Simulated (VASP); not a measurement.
Crystal: Ru.

```xyz
1
Lattice="-1.5099 1.5099 1.5099 1.5099 -1.5099 1.5099 1.5099 1.5099 -1.5099" Properties=species:S:1:pos:R:3 pbc="T T T"
Ru    0.0000    0.0000    0.0000
```

This isn't the form of Ru at room conditions, which is hcp.

```yaml
Program: VASP 6.6.1
Task: relaxation of cell and atoms
Functional: PBE
Potentials_or_basis: VASP PAW PBE potentials, release 64 (Ru_pv)
Cutoff: 500 eV
k_mesh: 22 × 22 × 22
Occupations: fermi-dirac, width 0.05 eV
Spin: no spin polarisation
```

At the start: pressure 10.0 GPa; volume 13.77 Å³/atom.

Problem. How do energy, volume and symmetry change on relaxing?

Solution. Over 16 steps the energy falls by 13.9 meV/atom and the volume is 14.23 Å³/atom (+3.3 %); space group Im-3m (No. 229, to 0.1 Å) before and after.

Step by step:
```tsv
step	energy change (eV)	largest force (eV/Å)	pressure (GPa)	volume (Å³)
1	0.0000	0.0000	10.01	13.77
2	0.0770	0.0000	-20.12	15.55
3	-0.0139	0.0000	-0.26	14.25
4	-0.0139	0.0000	-0.07	14.23
5	-0.0139	0.0000	0.12	14.22
6	-0.0139	0.0000	0.11	14.22
7	-0.0139	0.0000	0.10	14.22
8	-0.0139	0.0000	0.10	14.22
9	-0.0139	0.0000	0.10	14.22
10	-0.0139	0.0000	0.10	14.22
11	-0.0139	0.0000	0.10	14.22
12	-0.0139	0.0000	0.10	14.22
13	-0.0139	0.0000	0.09	14.22
14	-0.0139	0.0000	0.08	14.22
15	-0.0139	0.0000	0.06	14.23
16	-0.0139	0.0000	0.02	14.23
```

Final structure:
```
CELL_PARAMETERS angstrom
-1.52650 1.52650 1.52650
1.52650 -1.52650 1.52650
1.52650 1.52650 -1.52650
ATOMIC_POSITIONS crystal
Ru 0.00000 0.00000 0.00000
```

The PBE cell relaxation behind this took 4.4 min of wall time on one MPI rank of AMD EPYC (Zen 4). Command: `mpirun -np 1 vasp_std > vasp.out`. The host was shared with other jobs.
